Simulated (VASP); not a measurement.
Here is a VASP 6.6.1 calculation.

File INCAR:

```
ALGO = Normal
EDIFF = 1E-7
ENCUT = 520
GGA = PE
ISIF = 2
ISMEAR = -1
LASPH = T
LCHARG = F
LREAL = F
LWAVE = F
NBANDS = 13
NELM = 100
PREC = Accurate
SIGMA = 0.06122561905347299
```

KPOINTS

```
k-points
0
Gamma
  48 48 48
```

POSCAR

```
W
1.0
   -1.6027866491      1.6027866491      1.6027866491
    1.6027866491     -1.6027866491      1.6027866491
    1.6027866491      1.6027866491     -1.6027866491
W
1
Direct
    0.0000000000      0.0000000000      0.0000000000
```

Potentials or basis: VASP PAW PBE potentials, release 64 (W_sv).

The run is started by

```console
$ cat potpaw_PBE.64/W_sv/POTCAR > POTCAR
$ mpirun -np 1 vasp_std > vasp.out
```

Question: Estimate the band gap on the k mesh.

Answer: Zero (bands 7 and 8 overlap by 6.06 eV).

Question: What does it give for the pressure?

Answer: -5.5 GPa.

Caveat: the cell stands under tension; spin-orbit coupling is left out, which moves the levels of the heavy elements.

Cost: the PBE single point behind this took 16 min of wall time on one MPI rank of virtual AMD Turin. The host was shared with other jobs.
